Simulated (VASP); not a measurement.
A run of VASP 6.6.1 is set up as follows.

The input INCAR:

```
  ALGO = Normal
  EDIFF = 1E-6
  ENCUT = 600
  GGA = PE
  GGA_COMPAT = F
  ISIF = 2
  ISMEAR = -1
  LASPH = T
  LCHARG = F
  LREAL = F
  LWAVE = F
  NBANDS = 15
  NELM = 120
  PREC = Accurate
  SIGMA = 0.05
```

The input KPOINTS:

```
k-points
0
Gamma
  6 6 6
```

File POSCAR:

```
YN
1.0
    0.0000000000      2.4385000000      2.4385000000
    2.4385000000      0.0000000000      2.4385000000
    2.4385000000      2.4385000000      0.0000000000
Y N
1 1
Direct
    0.0000000000      0.0000000000      0.0000000000
    0.5000000000      0.5000000000      0.5000000000
```

Potentials or basis: VASP PAW PBE potentials, release 64 (Y_sv, N).

Launch:

```bash
$ cat potpaw_PBE.64/Y_sv/POTCAR potpaw_PBE.64/N/POTCAR > POTCAR
$ mpirun -np 1 vasp_std > vasp.out
```

Problem. What does it give for the pressure?

Solution. 2.8 GPa.

Problem. Estimate the band gap on the k mesh.

Solution. 0.17 eV, indirect (least direct gap 0.55 eV).

A k mesh can miss the band edges.

Timing: the PBE single point behind this (2 atoms in its input) took 46 s on one MPI rank of Intel Xeon 8259CL. The host was shared with other jobs.
